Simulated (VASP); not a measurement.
A run of VASP 6.6.1:

Contents of INCAR:

```
SYSTEM = CdSe
  PREC = Accurate
  ENCUT = 500
  EDIFF = 1E-6
  ISMEAR = 0
  SIGMA = 0.02
  LREAL = .False.
  LASPH = .True.
  NELM = 120
  ALGO = Normal
  ISIF = 2
  LWAVE = .False.
  LCHARG = .False.
  GGA = CA
  NBANDS = 16
  GGA_COMPAT = .False.
```

The input KPOINTS:

```
Automatic mesh
0
Gamma
  10 10 10
  0 0 0
```

Contents of POSCAR:

```
CdSe
1.0
    0.0000000000      3.0038731391      3.0038731391
    3.0038731391      0.0000000000      3.0038731391
    3.0038731391      3.0038731391      0.0000000000
Cd Se
1 1
Direct
    0.0000000000      0.0000000000      0.0000000000
    0.2500000000      0.2500000000      0.2500000000
```

Potentials or basis: VASP PAW LDA potentials, release 64 (Cd, Se).

Launch:

```bash
$ cat potpaw_LDA.64/Cd/POTCAR potpaw_LDA.64/Se/POTCAR > POTCAR
$ mpirun -np 1 vasp_std > vasp.out
```

Hardware: 1 thread of Intel Xeon 8481C (shared host).

Problem. Estimate the wall time of this run.

Solution. Wall time 25 s on 1 thread of Intel Xeon 8481C, on a shared host, peak memory 0.17 GiB. Counts: scf iterations 12, k points 47.
